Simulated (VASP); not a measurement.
# Si (R-3m) in VASP: notebook

The runs below take Si through single point, relaxation of cell and atoms, with PBE.

Program: VASP 6.6.1. These are calculated values, not measurements. Logs are shortened: lines on timing, memory, paths and dates and some standing lists are left out, and cuts for length are marked.

## (1) The cell of the first run

Symmetry: R-3m, No. 166, trigonal system. The conventional cell has a = 2.634 Å, b = 2.634 Å, c = 14.829 Å, α = 90.00°, β = 90.00°, γ = 120.00°. Within 3.3 Å of Si (site symmetry 3m) lie 10 Si at 2.52 to 2.86 Å.

## (2) Single point, PBE (atoms taken out, then relaxed in part)

The input, INCAR:

```
PREC = Accurate
ENCUT = 520
EDIFF = 1E-7
ISMEAR = 0
SIGMA = 0.1
LREAL = F
LASPH = T
NELM = 80
ALGO = Normal
ISIF = 2
LWAVE = F
LCHARG = T
GGA = PE
LELF = T
LVHAR = T
NBANDS = 11
```

The input, KPOINTS:

```
regular mesh
0
Gamma
  15 15 15
```

The input, POSCAR:

```
Si
1.0
    1.3170088275      0.7603754010      4.9429484946
   -1.3170088275      0.7603754010      4.9429484946
    0.0000000000     -1.5207508021      4.9429484946
Si
2
Direct
    0.0848136984      0.0848136984      0.0848136984
    0.9151863016      0.9151863016      0.9151863016
```

Potentials or basis: VASP PAW PBE potentials, release 64 (Si).

Run with:

```bash
$ cat potpaw_PBE.64/Si/POTCAR > POTCAR
$ mpirun -np 1 vasp_std > vasp.out
```

OUTCAR:

```text
PREC = Accurate
   ENCUT = 520
   EDIFF = 1E-7
   ISMEAR = 0
   LREAL = F
   LASPH = T
   NELM = 80
   ISIF = 2
   GGA = PE

 ion  position               nearest neighbor table
   1  0.085  0.085  0.085-   2 2.52   2 2.86   2 2.86   2 2.86
   2  0.915  0.915  0.915-   1 2.52   1 2.86   1 2.86   1 2.86

  LATTYP: Found a trigonal (rhomboedric) cell.
 ALAT       =     5.1715977050
 COS(alpha) =     0.8702946472

  Lattice vectors:

 A1 = (   1.3170088275,   0.7603754010,   4.9429484946)
 A2 = (  -1.3170088275,   0.7603754010,   4.9429484946)
 A3 = (   0.0000000000,  -1.5207508021,   4.9429484946)

Analysis of symmetry for initial positions (statically):
=====================================================================
 Subroutine PRICEL returns:
 Original cell was already a primitive cell.

 Routine SETGRP: Setting up the symmetry group for a
 trigonal (rhombohedral) supercell.

 Subroutine GETGRP returns: Found 12 space group operations
 (whereof 12 operations were pure point group operations)
 out of a pool of 12 trial point group operations.

The static configuration has the point symmetry D_3d.

Analysis of symmetry for dynamics (positions and initial velocities):
=====================================================================
 Subroutine PRICEL returns:
 Original cell was already a primitive cell.

 Routine SETGRP: Setting up the symmetry group for a
 trigonal (rhombohedral) supercell.

 Subroutine GETGRP returns: Found 12 space group operations
 (whereof 12 operations were pure point group operations)
 out of a pool of 12 trial point group operations.

The dynamic configuration has the point symmetry D_3d.

 Subroutine INISYM returns: Found 12 space group operations
 (whereof 12 operations are pure point group operations),
 and found     1 'primitive' translations

----------------------------------------------------------------------------------------

                                     Primitive cell

  volume of cell :      29.6998

  direct lattice vectors                    reciprocal lattice vectors
     1.317008828  0.760375401  4.942948495     0.379648177  0.219189977  0.067436133
    -1.317008828  0.760375401  4.942948495    -0.379648177  0.219189977  0.067436133
     0.000000000 -1.520750802  4.942948495     0.000000000 -0.438379954  0.067436133

  length of vectors
     5.171597705  5.171597705  5.171597705     0.443536488  0.443536488  0.443536488

  position of ions in fractional coordinates (direct lattice)
     0.084813698  0.084813698  0.084813698
     0.915186302  0.915186302  0.915186302

  ion indices of the primitive-cell ions
   primitive index   ion index
                 1           1
                 2           2

----------------------------------------------------------------------------------------

 KPOINTS: regular mesh

Automatic generation of k-mesh.
 Grid dimensions read from file:
 generate k-points for:   15   15   15

 Generating k-lattice:

  Cartesian coordinates                     Fractional coordinates (reciprocal lattice)
     0.025309878  0.014612665  0.004495742     0.066666667  0.000000000 -0.000000000
    -0.025309878  0.014612665  0.004495742     0.000000000  0.066666667 -0.000000000
     0.000000000 -0.029225330  0.004495742     0.000000000  0.000000000  0.066666667

  Length of vectors
     0.029569099  0.029569099  0.029569099

  Shift w.r.t. Gamma in fractional coordinates (k-lattice)
     0.000000000  0.000000000  0.000000000

 Subroutine IBZKPT returns following result:
 ===========================================

 Found    344 irreducible k-points:

 Following reciprocal coordinates:
            Coordinates               Weight
  0.000000  0.000000  0.000000      1.000000
  0.066667  0.000000  0.000000      6.000000
  0.133333 -0.000000  0.000000      6.000000
  0.200000 -0.000000 -0.000000      6.000000
  0.266667 -0.000000  0.000000      6.000000
  0.333333 -0.000000 -0.000000      6.000000
[... 16 lines left out ...]
  0.133333  0.133333  0.000000      6.000000
  0.200000  0.133333  0.000000     12.000000
 [... further k-points ...]
   k-points           NKPTS =    344   k-points in BZ     NKDIM =    344   number of bands    NBANDS=     11
   number of dos      NEDOS =    301   number of ions     NIONS =      2
   total plane-waves  NPLWV =  64000
   dimension x,y,z NGX =    40 NGY =   40 NGZ =   40
   dimension x,y,z NGXF=    80 NGYF=   80 NGZF=   80
   ions per type =               2
   NGX,Y,Z   is equivalent  to a cutoff of  12.86, 12.86, 12.86 a.u.
   NGXF,Y,Z  is equivalent  to a cutoff of  25.72, 25.72, 25.72 a.u.
 SYSTEM =  unknown system
   PREC   = accura    normal or accurate (medium, high low for compatibility)
   ISTART =      0    job   : 0-new  1-cont  2-samecut
   ICHARG =      2    charge: 1-file 2-atom 10-const
   ISPIN  =      1    spin polarized calculation?
   LNONCOLLINEAR =      F non collinear calculations
   LSORBIT =      F    spin-orbit coupling
   LASPH  =      T    aspherical Exc in radial PAW
   ENCUT  =  520.0 eV  38.22 Ry    6.18 a.u.   9.62  9.62  9.62*2*pi/ulx,y,z
   NELM   =     80;   NELMIN=  2; NELMDL= -5     # of ELM steps
   EDIFF  = 0.1E-06   stopping-criterion for ELM
   LREAL  =      F    real-space projection
   EDIFFG = 0.1E-05   stopping-criterion for IOM
   NSW    =      0    number of steps for IOM
   IBRION =     -1    ionic relax: 0-MD 1-quasi-New 2-CG
   NFREE  =      0    steps in history (QN), initial steepest desc. (CG)
   ISIF   =      2    stress and relaxation
   ISYM   =      2    0-nonsym 1-usesym 2-fastsym
   POTIM  = 0.5000    time-step for ionic-motion
   TEBEG  =    0.0;   TEEND  =   0.0 temperature during run
   PSTRESS=    0.0 pullay stress
   NELECT =       8.0000    total number of electrons
   NUPDOWN=      -1.0000    fix difference up-down
   EMIN   =  10.00;   EMAX   =-10.00  energy-range for DOS
   EFERMI =   0.00;   METHOD = LEGACY
   ISMEAR =     0;   SIGMA  =   0.10  broadening in eV -4-tet -1-fermi 0-gaus
   EFERMI_NEDOS =   21; number of points for ismear=-14 and -15
   IALGO  =     38    algorithm
   IMIX   =      4    mixing-type and parameters
     AMIX     =   0.40;   BMIX     =  1.00
     AMIX_MAG =   1.60;   BMIX_MAG =  1.00
  volume/ion in A,a.u.               =      14.85       100.21
  Fermi-wavevector in a.u.,A,eV,Ry     =   1.057272  1.997955 15.208925  1.117824
  Thomas-Fermi vector in A             =   2.192539
   LORBIT       =      0    0 simple, 1 ext, 2 COOP (PROOUT), +10 PAW based schemes
   GGA     = PE    functional components
   LHFCALC =     F    Hartree Fock is set to
   AEXX    =    0.0000 exact exchange contribution
   IVDW    =     0    specifies the selected vdW correction
   LEPSILON=     F    determine dielectric tensor
   LRPA    =     F    only Hartree local field effects (RPA)
 non-spin polarized calculation
 Gauss-broadening in eV      SIGMA  =   0.10
  energy-cutoff  :      520.00
  volume of cell :       29.70
 maximum number of plane-waves:       819
   NGX = 19   NGY = 19   NGZ = 19

 number of electron       8.0000000 magnetization

 Free energy of the ion-electron system (eV)
  ---------------------------------------------------
  ext. energy  EPLUGINS =         0.00000000
  ---------------------------------------------------
  free energy    TOTEN  =        -9.90019329 eV

  energy without entropy =       -9.89472868  energy(sigma->0) =       -9.89746098

 E-fermi :   9.6361     XC(G=0): -11.0506

 val. band max:        9.6331429363   @ k =   0.4000   0.2000   0.0000
 cond. band min:       9.6457425275   @ k =  -0.1333   0.4667   0.0667
 fundamental gap:      0.0125995912
 Fermi energy:         9.6360947343

 k-point     1 :       0.0000    0.0000    0.0000
  band No.  band energies     occupation
      1      -4.4758      2.00000
      2       0.4051      2.00000
      3       2.4940      2.00000
      4      17.3210      0.00000
      5      17.8535      0.00000
      6      20.6683      0.00000
      7      20.6683      0.00000
      8      20.9620      0.00000
      9      20.9620      0.00000
     10      23.0597      0.00000
     11      23.0746      0.00000

 k-point     2 :       0.0667    0.0000    0.0000
  band No.  band energies     occupation
      1      -4.3490      2.00000
      2       0.4997      2.00000
      3       2.6439      2.00000
      4      17.0962      0.00000
      5      17.6945      0.00000
      6      19.2537      0.00000
      7      19.6229      0.00000
      8      20.4883      0.00000
      9      20.7335      0.00000
     10      22.2151      0.00000
     11      23.2956      0.00000

 k-point     3 :       0.1333   -0.0000    0.0000
  band No.  band energies     occupation
      1      -3.9690      2.00000
      2       0.7870      2.00000
      3       3.0884      2.00000
      4      15.5156      0.00000
      5      16.9069      0.00000
      6      18.0968      0.00000
      7      18.4742      0.00000
      8      19.3515      0.00000
      9      19.5601      0.00000
     10      21.5670      0.00000
     11      22.7254      0.00000

 k-point     4 :       0.2000   -0.0000   -0.0000
  band No.  band energies     occupation
      1      -3.3374      2.00000
      2       1.2756      2.00000
      3       3.8135      2.00000
      4      12.9024      0.00000
      5      15.2838      0.00000
      6      17.2404      0.00000
      7      17.5058      0.00000
      8      18.4472      0.00000
      9      19.4079      0.00000
     10      20.6946      0.00000
     11      21.7863      0.00000
[... 239 lines left out ...]
 k-point    22 :      -0.0667    0.0667    0.0000
  band No.  band energies     occupation
      1      -4.1041      2.00000
      2       0.7729      2.00000
      3       2.8429      2.00000
      4      16.5535      0.00000
      5      17.2090      0.00000
      6      17.8742      0.00000
      7      18.6877      0.00000
      8      19.1773      0.00000
      9      19.8317      0.00000
     10      22.6884      0.00000
     11      23.1827      0.00000

 k-point    23 :       0.1333    0.1333    0.0000
  band No.  band energies     occupation
      1      -3.9347      2.00000
      2       0.5198      2.00000
      3       3.4188      2.00000
      4      15.4880      0.00000
      5      16.8893      0.00000
      6      17.3007      0.00000
      7      18.0888      0.00000
      8      19.3545      0.00000
      9      20.2801      0.00000
     10      22.0183      0.00000
     11      23.3357      0.00000

 k-point    24 :       0.2000    0.1333    0.0000
  band No.  band energies     occupation
      1      -3.5384      2.00000
      2       0.7200      2.00000
      3       3.9784      2.00000
      4      14.5914      0.00000
      5      15.4357      0.00000
      6      16.1202      0.00000
      7      16.9130      0.00000
      8      18.6871      0.00000
      9      20.3750      0.00000
     10      22.7790      0.00000
     11      23.7753      0.00000

 [... further k-points ...]
[... 5 lines left out ...]
  --------------------------------------------------------------------------------------
  -------------------------------------------------------------------------------------
  Total       -0.0019015     -0.0019015     -0.0142597      0.0000000      0.0000000      0.0000000
  in kB       -0.1025766     -0.1025766     -0.7692488      0.0000000      0.0000000      0.0000000
  external PRESSURE =      -0.3248007 kB  Pullay stress =       0.0000000 kB

 VOLUME and BASIS-vectors are now :
 -----------------------------------------------------------------------------
  energy-cutoff  :      520.00
  volume of cell :       29.70
      direct lattice vectors                 reciprocal lattice vectors
     1.317008828  0.760375401  4.942948495     0.379648177  0.219189977  0.067436133
    -1.317008828  0.760375401  4.942948495    -0.379648177  0.219189977  0.067436133
     0.000000000 -1.520750802  4.942948495     0.000000000 -0.438379954  0.067436133

 POSITION                                       TOTAL-FORCE (eV/Angst)
 -----------------------------------------------------------------------------------
      0.00000     -0.00000      1.25769         0.000000     -0.000000      0.003500
      0.00000     -0.00000     13.57116         0.000000      0.000000     -0.003500
 -----------------------------------------------------------------------------------
    total drift:                               -0.000000     -0.000000      0.000000

  FREE ENERGIE OF THE ION-ELECTRON SYSTEM (eV)
  ---------------------------------------------------
  free  energy   TOTEN  =        -9.9001932873 eV

  energy  without entropy=       -9.8947286818  energy(sigma->0) =       -9.89746098
```

Wall time 3.5 min (1 thread of Intel Xeon Platinum 8488C (Sapphire Rapids), shared host); peak memory 0.28 GiB.

Results:

```
Free energy            : -9.9002 eV
Pressure               : 0.0 GPa
Largest force          : 0.004 eV/Å
Band gap on the k mesh : zero (bands 4 and 5 overlap by 10.57 eV)
```

Forces on the atoms (eV/Å):
```
Si   0.000  0.000  0.004
Si   0.000  0.000 -0.004
```

Levels at points of the mesh, in eV from the Fermi level:
```csv
k point,band 1,band 2,band 3,band 4,band 5,band 6,band 7,band 8,band 9
"(0.00, 0.00, 0.00)",-14.11,-9.23,-7.14,7.68,8.22,11.03,11.03,11.33,11.33
```

Caveat: the cell differs from its parent crystal (atoms taken out, then relaxed in part).

## (3) Relaxation of cell and atoms, PBE (atoms taken out)

The input, INCAR:

```
PREC = Accurate
ENCUT = 600
EDIFF = 1E-7
ISMEAR = 0
SIGMA = 0.1
LREAL = False
LASPH = True
NELM = 100
ALGO = Normal
ISIF = 3
LWAVE = False
LCHARG = False
GGA = PE
IBRION = 2
NSW = 80
EDIFFG = -0.02
```

The input, KPOINTS:

```
Automatic mesh
0
Gamma
  15 15 15
```

The input, POSCAR:

```
Si
1.0
    1.3137885665      0.7585161825      4.9500378877
   -1.3137885665      0.7585161825      4.9500378877
    0.0000000000     -1.5170323651      4.9500378877
Si
2
Direct
    0.0849199590      0.0849199590      0.0849199590
    0.9150800410      0.9150800410      0.9150800410
```

Potentials or basis: VASP PAW PBE potentials, release 64 (Si).

Run with:

```bash
$ cat potpaw_PBE.64/Si/POTCAR > POTCAR
$ mpirun -np 1 vasp_std > vasp.out
```

It took 5.8 min on 1 thread of Intel Xeon Platinum 8488C (Sapphire Rapids), shared host; peak memory 0.3 GiB.

The run converged. Its results:

| Item | Value |
| --- | --- |
| Free energy | -9.9003 eV |
| Relaxed volume | 14.86 Å³/atom |
| Relaxed cell | a = 5.173 Å, b = 5.173 Å, c = 5.173 Å, α = 29.50°, β = 29.50°, γ = 29.50° |
| Space group after relaxing (to 0.1 Å) | R-3m (No. 166) |
| Energy gained by relaxing | 0.2 meV/atom |
| Ionic steps | 2 |
| Pressure after relaxing | -0.1 GPa |
| Band gap on the k mesh | zero (bands 4 and 5 overlap by 10.55 eV) |

Stress tensor (GPa, compression positive):
```
-0.01  0.00  0.00
 0.00 -0.01  0.00
 0.00  0.00 -0.16
```

The path:
| step | energy change (eV) | largest force (eV/Å) | pressure (GPa) | volume (Å³) |
| --- | --- | --- | --- | --- |
| 1 | 0.0000 | 0.0230 | 0.29 | 29.60 |
| 2 | -0.0003 | 0.0020 | -0.06 | 29.71 |

Final structure:
```cif
data_structure
_symmetry_space_group_name_H-M 'P 1'
_symmetry_Int_Tables_number 1
_cell_length_a 5.1733
_cell_length_b 5.1733
_cell_length_c 5.1733
_cell_angle_alpha 29.497
_cell_angle_beta 29.497
_cell_angle_gamma 29.497
_cell_volume 29.71
loop_
_atom_site_label
_atom_site_type_symbol
_atom_site_fract_x
_atom_site_fract_y
_atom_site_fract_z
_atom_site_occupancy
Si1 Si 0.08485 0.08485 0.08485 1
Si2 Si 0.91515 0.91515 0.91515 1
```

Levels at points of the mesh, in eV from the Fermi level:
```tsv
k point	band 1	band 2	band 3	band 4	band 5	band 6	band 7	band 8
(0.00, 0.00, 0.00)	-14.11	-9.23	-7.14	7.67	8.21	11.04	11.04	11.33
```

Caveat: the cell differs from its parent crystal (atoms taken out).
